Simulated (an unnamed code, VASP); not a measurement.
Given: the input of a run of VASP 6.6.1 on P.

INCAR

```
SYSTEM = P
PREC = Accurate
ENCUT = 520
EDIFF = 1E-6
ISMEAR = -1
SIGMA = 0.05
LREAL = .False.
LASPH = .True.
NELM = 100
ALGO = Normal
ISIF = 2
LWAVE = .False.
LCHARG = .False.
GGA = PE
NBANDS = 18
```

KPOINTS

```
regular mesh
0
Gamma
  8 8 6
  0 0 0
```

File POSCAR:

```
P
1.0
    1.6254735952     -5.3911768097      0.0000000000
    1.6254735952      5.3911768097      0.0000000000
    0.0000000000      0.0000000000      4.4822275814
P
4
Direct
    0.9041431300      0.0958568700      0.5888151700
    0.0958568700      0.9041431300      0.4111848300
    0.5958568700      0.4041431300      0.0888151700
    0.4041431300      0.5958568700      0.9111848300
```

Potentials or basis: VASP PAW PBE potentials, release 64 (P).

The run is started by

```sh
$ cat potpaw_PBE.64/P/POTCAR > POTCAR
$ mpirun -np 1 vasp_std > vasp.out
```

Q: Set up the same calculation for the unnamed code. Potentials there: unnamed-code PAW.

A: As run (the cutoff follows the program's own potentials):

input.yaml

```yaml
crystal:
  lattice:
    - [1.6254735952, -5.3911768097, 0.0]
    - [1.6254735952, 5.3911768097, 0.0]
    - [0.0, 0.0, 4.4822275814]
  atoms:
    - { symbol: P, position: [0.90414313, 0.09585687, 0.58881517] }
    - { symbol: P, position: [0.09585687, 0.90414313, 0.41118483] }
    - { symbol: P, position: [0.59585687, 0.40414313, 0.08881517] }
    - { symbol: P, position: [0.40414313, 0.59585687, 0.91118483] }
hamiltonian:
  xc: pbe
  pseudopotentials: { kind: paw }
kpoints:
  mp_grid: { grid: [8, 8, 6] }
scf:
  occupations: { method: fermi_dirac, width: 0.05 }
output:
  forces: true
  stress: true
  eigenvalues: true
```

Potentials or basis: unnamed-code PAW.

Command:

```bash
$ dft run input.yaml --threads 2 --pin off --max-ram 5632MiB --backend cpu --events-out ev --progress --plain --runs-dir out
```

Both were run:

|  | VASP | unnamed code | unnamed code less VASP |
| --- | --- | --- | --- |
| gap on the k mesh at the Fermi level (eV) | 0.05 | 0.04 | -0.010 |
| least direct gap on the mesh (eV) | 0.05 | 0.04 | -0.010 |
| pressure (GPa) | 5.1 | 5.5 | +0.37 |
| traceless stress, the component that is largest in VASP (GPa) | -0.70 | -0.72 | -0.025 |
| rms of the force components (eV/Å) | 0.374 | 0.407 | +0.0331 |

Atom by atom the forces differ by 0.033 eV/Å (rms over components).

Cost of the runs:

|  | VASP | unnamed code |
| --- | --- | --- |
| wall time | not given | 3.4 s |
| run on | 1 core | 2 threads |
| processor | AMD EPYC 9R45 (Zen 5) | Arm Neoverse V1 |
| launch command | `mpirun -np 1 vasp_std > vasp.out` | `dft run input.yaml --threads 2 --pin off --max-ram 5632MiB --backend cpu --events-out ev --progress --plain --runs-dir out` |

Each run was timed once on a shared host, so it is rough. A time includes anything else that the run computed. The unnamed code was a development build.
